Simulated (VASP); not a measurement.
# B4N3 in VASP: notebook

The runs below take B4N3 through single point, with PBE+D3(BJ).

Everything below comes from runs of VASP 6.6.1. Logs are shortened: lines on timing, memory, paths and dates and some standing lists are left out, and cuts for length are marked.

**1. The cell of the first run**

The cell holds a slab with vacuum, 7 atoms: a = 2.506 Å, b = 2.506 Å, c = 25.593 Å, α = 90.00°, β = 90.00°, γ = 120.00°.

**2. Single point, PBE+D3(BJ), collinear spin**

Input file INCAR:

```
SYSTEM = B4N3
PREC = Accurate ; ENCUT = 520
EDIFF = 1E-7 ; ISMEAR = 0
SIGMA = 0.05 ; LREAL = .False.
LASPH = .True. ; NELM = 150
ALGO = Normal ; ISIF = 2
LWAVE = .False. ; LCHARG = .False.
ISPIN = 2 ; MAGMOM = 0 0 0 1 0 0 0
LORBIT = 11 ; LDIPOL = .True.
IDIPOL = 3 ; DIPOL = 0.5 0.5 0.490
GGA = PE ; IVDW = 12
NBANDS = 26
```

Input file KPOINTS:

```
regular mesh
0
Gamma
  12 12 1
  0 0 0
```

Input file POSCAR:

```
B4N3
1.0
    2.5061138137      0.0000000000      0.0000000000
   -1.2530569069      2.1703582275      0.0000000000
    0.0000000000      0.0000000000     25.5926876598
B N
4 3
Direct
    0.6666666667      0.3333333333      0.3321261179
    0.3333333333      0.6666666667      0.4618041167
    0.0000000000      0.0000000000      0.5914100035
    0.6666666667      0.3333333333      0.6642898916
    0.3333333333      0.6666666667      0.3322402185
    0.0000000000      0.0000000000      0.4618475022
    0.6666666667      0.3333333333      0.5880226020
```

Potentials or basis: VASP PAW PBE potentials, release 64 (B, N).

Run with:

```
$ cat potpaw_PBE.64/B/POTCAR potpaw_PBE.64/N/POTCAR > POTCAR
$ mpirun -np 1 vasp_std > vasp.out
```

OUTCAR:

```text
SYSTEM = B4N3
   PREC = Accurate
   ENCUT = 520
   EDIFF = 1E-7
   ISMEAR = 0
   LREAL = .False.
   LASPH = .True.
   NELM = 150
   ISIF = 2
   ISPIN = 2
   LORBIT = 11
   GGA = PE
   IVDW = 12
 IVDW          = 12

 ion  position               nearest neighbor table
   1  0.667  0.333  0.332-   5 1.45   5 1.45   5 1.45
   2  0.333  0.667  0.462-   6 1.45   6 1.45   6 1.45
   3  0.000  0.000  0.591-   7 1.45   7 1.45   7 1.45
   4  0.667  0.333  0.664-   7 1.95
   5  0.333  0.667  0.332-   1 1.45   1 1.45   1 1.45
   6  0.000  0.000  0.462-   2 1.45   2 1.45   2 1.45
   7  0.667  0.333  0.588-   3 1.45   3 1.45   3 1.45   4 1.95

  LATTYP: Found a hexagonal cell.
 ALAT       =     2.5061138137
 C/A-ratio  =    10.2121011105

  Lattice vectors:

 A1 = (   2.5061138137,   0.0000000000,   0.0000000000)
 A2 = (  -1.2530569069,   2.1703582275,   0.0000000000)
 A3 = (   0.0000000000,   0.0000000000,  25.5926876598)

Analysis of symmetry for initial positions (statically):
=====================================================================
 Subroutine PRICEL returns:
 Original cell was already a primitive cell.

 Routine SETGRP: Setting up the symmetry group for a
 hexagonal supercell.

 Subroutine GETGRP returns: Found  6 space group operations
 (whereof  6 operations were pure point group operations)
 out of a pool of 24 trial point group operations.

The static configuration has the point symmetry C_3v.

Analysis of symmetry for dynamics (positions and initial velocities):
=====================================================================
 Subroutine PRICEL returns:
 Original cell was already a primitive cell.

 Routine SETGRP: Setting up the symmetry group for a
 hexagonal supercell.

 Subroutine GETGRP returns: Found  6 space group operations
 (whereof  6 operations were pure point group operations)
 out of a pool of 24 trial point group operations.

The dynamic configuration has the point symmetry C_3v.

Analysis of structural, dynamic, and magnetic symmetry:
=====================================================================
 Subroutine PRICEL returns:
 Original cell was already a primitive cell.

 Routine SETGRP: Setting up the symmetry group for a
 hexagonal supercell.

 Subroutine GETGRP returns: Found  6 space group operations
 (whereof  6 operations were pure point group operations)
 out of a pool of 24 trial point group operations.

The overall configuration has the point symmetry C_3v.

 Subroutine INISYM returns: Found  6 space group operations
 (whereof  6 operations are pure point group operations),
 and found     1 'primitive' translations

----------------------------------------------------------------------------------------

                                     Primitive cell

  volume of cell :     139.2028

  direct lattice vectors                    reciprocal lattice vectors
     2.506113814  0.000000000  0.000000000     0.399024176  0.230376716  0.000000000
    -1.253056907  2.170358227  0.000000000     0.000000000  0.460753431  0.000000000
     0.000000000  0.000000000 25.592687660     0.000000000  0.000000000  0.039073661

  length of vectors
     2.506113814  2.506113814 25.592687660     0.460753431  0.460753431  0.039073661

  position of ions in fractional coordinates (direct lattice)
     0.666666667  0.333333333  0.332126118
     0.333333333  0.666666667  0.461804117
     0.000000000  0.000000000  0.591410004
     0.666666667  0.333333333  0.664289892
     0.333333333  0.666666667  0.332240218
     0.000000000  0.000000000  0.461847502
     0.666666667  0.333333333  0.588022602

  ion indices of the primitive-cell ions
   primitive index   ion index
                 1           1
                 2           2
                 3           3
                 4           4
[... 51 lines left out ...]
   k-points           NKPTS =     19   k-points in BZ     NKDIM =     19   number of bands    NBANDS=     26
   number of dos      NEDOS =    301   number of ions     NIONS =      7
   total plane-waves  NPLWV =  76800
   dimension x,y,z NGX =    20 NGY =   20 NGZ =  192
   dimension x,y,z NGXF=    40 NGYF=   40 NGZF=  384
   ions per type =               4   3
   NGX,Y,Z   is equivalent  to a cutoff of  13.27, 13.27, 12.47 a.u.
   NGXF,Y,Z  is equivalent  to a cutoff of  26.53, 26.53, 24.94 a.u.
 SYSTEM =  B4N3
   PREC   = accura    normal or accurate (medium, high low for compatibility)
   ISTART =      0    job   : 0-new  1-cont  2-samecut
   ICHARG =      2    charge: 1-file 2-atom 10-const
   ISPIN  =      2    spin polarized calculation?
   LNONCOLLINEAR =      F non collinear calculations
   LSORBIT =      F    spin-orbit coupling
   LASPH  =      T    aspherical Exc in radial PAW
   ENCUT  =  520.0 eV  38.22 Ry    6.18 a.u.   4.66  4.66 47.59*2*pi/ulx,y,z
   NELM   =    150;   NELMIN=  2; NELMDL= -5     # of ELM steps
   EDIFF  = 0.1E-06   stopping-criterion for ELM
   LREAL  =      F    real-space projection
   EDIFFG = 0.1E-05   stopping-criterion for IOM
   NSW    =      0    number of steps for IOM
   IBRION =     -1    ionic relax: 0-MD 1-quasi-New 2-CG
   NFREE  =      0    steps in history (QN), initial steepest desc. (CG)
   ISIF   =      2    stress and relaxation
   ISYM   =      2    0-nonsym 1-usesym 2-fastsym
   POTIM  = 0.5000    time-step for ionic-motion
   TEBEG  =    0.0;   TEEND  =   0.0 temperature during run
   PSTRESS=    0.0 pullay stress
   NELECT =      27.0000    total number of electrons
   NUPDOWN=      -1.0000    fix difference up-down
   EMIN   =  10.00;   EMAX   =-10.00  energy-range for DOS
   EFERMI =   0.00;   METHOD = LEGACY
   ISMEAR =     0;   SIGMA  =   0.05  broadening in eV -4-tet -1-fermi 0-gaus
   EFERMI_NEDOS =   21; number of points for ismear=-14 and -15
   IALGO  =     38    algorithm
   IMIX   =      4    mixing-type and parameters
     AMIX     =   0.40;   BMIX     =  1.00
     AMIX_MAG =   1.60;   BMIX_MAG =  1.00
  volume/ion in A,a.u.               =      19.89       134.20
  Fermi-wavevector in a.u.,A,eV,Ry     =   0.947647  1.790794 12.218513  0.898035
  Thomas-Fermi vector in A             =   2.075761
   LORBIT       =     11    0 simple, 1 ext, 2 COOP (PROOUT), +10 PAW based schemes
   GGA     = PE    functional components
   LHFCALC =     F    Hartree Fock is set to
   AEXX    =    0.0000 exact exchange contribution
   IVDW    =    12    specifies the selected vdW correction
   LEPSILON=     F    determine dielectric tensor
   LRPA    =     F    only Hartree local field effects (RPA)
 spin polarized calculation
 Gauss-broadening in eV      SIGMA  =   0.05
  energy-cutoff  :      520.00
  volume of cell :      139.20
 maximum number of plane-waves:      3783
 NGX is ok and might be reduce to    20

 dipolmoment           0.000000      0.000000     -0.022105 electrons x Angstroem

 number of electron      27.0000001 magnetization       0.0000062

 dipolmoment           0.000000      0.000000      0.069135 electrons x Angstroem

 Free energy of the ion-electron system (eV)
  ---------------------------------------------------
  ext. energy  EPLUGINS =         0.00000000
  ---------------------------------------------------
  free energy    TOTEN  =       -55.64349826 eV

  energy without entropy =      -55.64310646  energy(sigma->0) =      -55.64330236

 E-fermi :   0.9135     XC(G=0):  -5.0304

 val. band max:        0.9134594540   @ k =   0.3333   0.3333   0.0000
 cond. band min:       0.9134634896   @ k =   0.3333   0.3333   0.0000
 fundamental gap:      0.0000040355
 Fermi energy:         0.9134614717

 spin component 1

 k-point     1 :       0.0000    0.0000    0.0000
  band No.  band energies     occupation
      1     -21.2746      1.00000
      2     -20.5114      1.00000
      3     -20.3270      1.00000
      4     -11.0817      1.00000
      5      -8.5156      1.00000
      6      -7.4992      1.00000
[... 521 lines left out ...]
     24      11.2495      0.00000
     25      11.4312      0.00000
 Fermi energy:         0.9134614717

 spin component 2

 k-point     1 :       0.0000    0.0000    0.0000
  band No.  band energies     occupation
      1     -21.2746      1.00000
      2     -20.5114      1.00000
      3     -20.3270      1.00000
      4     -11.0817      1.00000
      5      -8.5156      1.00000
      6      -7.4992      1.00000
[... 521 lines left out ...]
     24      11.2496      0.00000
     25      11.4312      0.00000
 [bands above 25 left out]

------------------------ aborting loop because EDIFF is reached ----------------------------------------

 vacuum level on the upper side and lower side of the slab       (xc-potential included)         1.019        -1.222

 Edisp (eV)   -1.03708

 E8    (eV) :    -0.3232

  FORCE on cell =-STRESS in cart. coord.  units (eV):
  Direction    XX          YY          ZZ          XY          YZ          ZX
  --------------------------------------------------------------------------------------
  -------------------------------------------------------------------------------------
  Total      -0.08304    -0.08304    -0.10543     0.00000     0.00000     0.00000
  in kB      -0.95578    -0.95578    -1.21345     0.00000     0.00000     0.00000
  external pressure =       -1.04 kB  Pullay stress =        0.00 kB

 VOLUME and BASIS-vectors are now :
 -----------------------------------------------------------------------------
  energy-cutoff  :      520.00
  volume of cell :      139.20
      direct lattice vectors                 reciprocal lattice vectors
     2.506113814  0.000000000  0.000000000     0.399024176  0.230376716  0.000000000
    -1.253056907  2.170358227  0.000000000     0.000000000  0.460753431  0.000000000
     0.000000000  0.000000000 25.592687660     0.000000000  0.000000000  0.039073661

 POSITION                                       TOTAL-FORCE (eV/Angst)
 -----------------------------------------------------------------------------------
      1.25306      0.72345      8.50000         0.000000     -0.000000      0.056247
     -0.00000      1.44691     11.81881        -0.000000      0.000000      0.021192
      0.00000      0.00000     15.13577         0.000000     -0.000000     -0.018628
      1.25306      0.72345     17.00096         0.000000     -0.000000     -0.016513
     -0.00000      1.44691      8.50292         0.000000      0.000000     -0.057089
      0.00000      0.00000     11.81992         0.000000     -0.000000     -0.015631
      1.25306      0.72345     15.04908         0.000000     -0.000000      0.030424
 -----------------------------------------------------------------------------------
    total drift:                                0.000000     -0.000000      0.000100

  FREE ENERGIE OF THE ION-ELECTRON SYSTEM (eV)
  ---------------------------------------------------
  free  energy   TOTEN  =       -56.6805813659 eV

  energy  without entropy=      -56.6801895676  energy(sigma->0) =      -56.68038547

 vacuum level on the upper side and lower side of the slab         5.184         2.884

 total charge

# of ion       s       p       d       tot
------------------------------------------
    1        0.743   1.424   0.000   2.168
    2        0.744   1.424   0.000   2.167
    3        0.727   1.453   0.000   2.180
    4        0.803   0.616   0.000   1.419
    5        1.225   2.793   0.000   4.019
    6        1.225   2.795   0.000   4.020
    7        1.235   2.782   0.000   4.017
--------------------------------------------------
tot          6.702  13.288   0.000  19.990

 magnetization (x)

# of ion       s       p       d       tot
------------------------------------------
    1        0.000   0.000   0.000   0.000
    2        0.000   0.000   0.000   0.000
    3       -0.000   0.000   0.000   0.000
    4       -0.000  -0.000   0.000  -0.000
    5       -0.000  -0.000   0.000  -0.000
    6       -0.000  -0.000   0.000  -0.000
    7       -0.000   0.000   0.000  -0.000
--------------------------------------------------
tot         -0.000  -0.000   0.000  -0.000
```

Run time: 3.3 min. Hardware: 1 thread of Intel Xeon 6975P-C (Granite Rapids), shared host; peak memory 0.38 GiB.

Results:

```
Free energy                                           : -56.6806 eV
Largest force                                         : 0.057 eV/Å
Net moment                                            : 0.00 μB per cell
Valence electrons inside the program's atomic spheres : B 2.17, 2.18, 1.42 (each value once); N 4.02
Dispersion energy per atom                            : -0.148 eV
```

Forces in eV/Å, atoms in the order of the input:
```
B    0.000  0.000  0.056
B    0.000  0.000  0.021
B    0.000  0.000 -0.019
B    0.000  0.000 -0.017
N    0.000  0.000 -0.057
N    0.000  0.000 -0.016
N    0.000  0.000  0.030
```

[end of part 1 of 2]
